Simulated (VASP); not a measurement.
Input of a VASP 6.6.1 run:

INCAR

```
SYSTEM = As2S
ALGO = Normal
EDIFF = 1E-6
ENCUT = 500
GGA = PE
GGA_COMPAT = .False.
ISIF = 2
ISMEAR = 0
LASPH = .True.
LCHARG = .True.
LELF = .True.
LREAL = .False.
LVHAR = .True.
LWAVE = .False.
NBANDS = 25
NELM = 120
PREC = Accurate
SIGMA = 0.1
```

KPOINTS

```
k-points
0
Gamma
  4 4 4
  0 0 0
```

The input POSCAR:

```
As2S
1.0
   -3.3324933841      3.3324933841      2.7739713492
    3.3324933841     -3.3324933841      2.7739713492
    3.3324933841      3.3324933841     -2.7739713492
As S
4 2
Direct
    0.6670000000      0.1670000000      0.8340000000
    0.1670000000      0.3330000000      0.5000000000
    0.3330000000      0.8330000000      0.1660000000
    0.8330000000      0.6670000000      0.5000000000
    0.2500000000      0.2500000000      0.0000000000
    0.7500000000      0.7500000000      0.0000000000
```

Potentials or basis: VASP PAW PBE potentials, release 64 (As, S).

The run is started by

```bash
$ cat potpaw_PBE.64/As/POTCAR potpaw_PBE.64/S/POTCAR > POTCAR
$ mpirun -np 1 vasp_std > vasp.out
```

(1) What does it give for the band gap on the k mesh?

(2) What does it give for the pressure?

(3) What does it give for the largest force?

## Answers

(1) zero (bands 16 and 17 overlap by 0.79 eV).

(2) -4.4 GPa.

(3) 0.631 eV/Å.

Caveat: the k points lie up to 0.37 Å⁻¹ apart, too coarse for converged energies and pressures of a metal.

Cost: the PBE single point behind this (6 atoms in its input) needed 44 s (wall time) on one MPI rank of Intel Xeon 8481C. The host was shared with other jobs.
